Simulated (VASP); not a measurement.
Ni:

```
Ni
1.0
    -1.38372    1.38372    1.38372
     1.38372   -1.38372    1.38372
     1.38372    1.38372   -1.38372
Ni
1
Direct
  0.00000 0.00000 0.00000
```

- Program: VASP 6.6.1
- Task: relaxation of cell and atoms
- Functional: PBE
- Dispersion: D4
- Potentials or basis: VASP PAW PBE potentials, release 64 (Ni)
- Cutoff: 600 eV
- k mesh: 13 × 13 × 13
- Occupations: fermi-dirac, width 0.02 eV
- Spin: no spin polarisation
- Hubbard terms: Ni d U = 7.0 eV

At the start: pressure -20.5 GPa; volume 10.60 Å³/atom.

**Question.** How do energy, volume and symmetry change on relaxing?

**Answer.** Over 3 steps the energy falls by 91.4 meV/atom and the volume is 9.35 Å³/atom (-11.8 %); space group Im-3m (No. 229, to 0.05 Å).

Step by step:
```tsv
step	energy change (eV)	largest force (eV/Å)	pressure (GPa)	volume (Å³)
1	0.0000	0.0000	-20.52	10.60
2	-0.0504	0.0000	20.52	8.65
3	-0.0914	0.0000	-0.16	9.35
```

Final structure:
```
Ni
1.0
    -1.32703    1.32703    1.32703
     1.32703   -1.32703    1.32703
     1.32703    1.32703   -1.32703
Ni
1
Direct
  0.00000 0.00000 0.00000
```

Caveat: the run has no spin polarisation; U without spin polarisation on a metal has little footing; pairwise dispersion overbinds metals, which lowers pressure and volume; the U is typed as a test and isn't derived for this compound.

The PBE+D4+U cell relaxation behind this took 68 s on one MPI rank of Intel Xeon 6975P-C. The command was `mpirun -np 1 vasp_std > vasp.out`. The host was shared, so the time is rough.
